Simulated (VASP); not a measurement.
Input of a VASP 6.6.1 run:

INCAR

```
PREC = Accurate
ENCUT = 400
EDIFF = 1E-6
ISMEAR = -1
SIGMA = 0.1
LREAL = F
LASPH = T
NELM = 120
ALGO = Normal
ISIF = 2
LWAVE = F
LCHARG = F
LDIPOL = T
IDIPOL = 3
DIPOL = 0.5 0.5 0.500
NBANDS = 21
GGA_COMPAT = F
NELMDL = -8
```

File KPOINTS:

```
Automatic mesh
0
Gamma
  14 14 1
```

File POSCAR:

```
W
1.0
    2.7149357195      0.0000000000      0.0000000000
   -0.9049785732      2.5596659437      0.0000000000
    0.0000000000      0.0000000000      9.0412000000
W
2
Direct
    0.2500000000      0.2500000000      0.3871163508
    0.7500000000      0.7500000000      0.6128836492
```

Potentials or basis: VASP PAW LDA potentials, release 64 (W_sv).

Command:

```bash
$ cat potpaw_LDA.64/W_sv/POTCAR > POTCAR
$ mpirun -np 1 vasp_std > vasp.out
```

Q: What does it give for the largest force?

A: 0.136 eV/Å.

Q: Estimate the band gap on the k mesh.

A: Zero (bands 14 and 15 overlap by 2.19 eV).

Forces in eV/Å, atoms in the order of the input:
```
W    0.000  0.000 -0.136
W    0.000  0.000  0.136
```

Caveat: spin-orbit coupling is left out, which moves the levels of the heavy elements.

Cost: the LDA single point behind this (2 atoms in its input) took 34 s of wall time on one MPI rank of Intel Xeon (Emerald Rapids). The host was shared with other jobs.
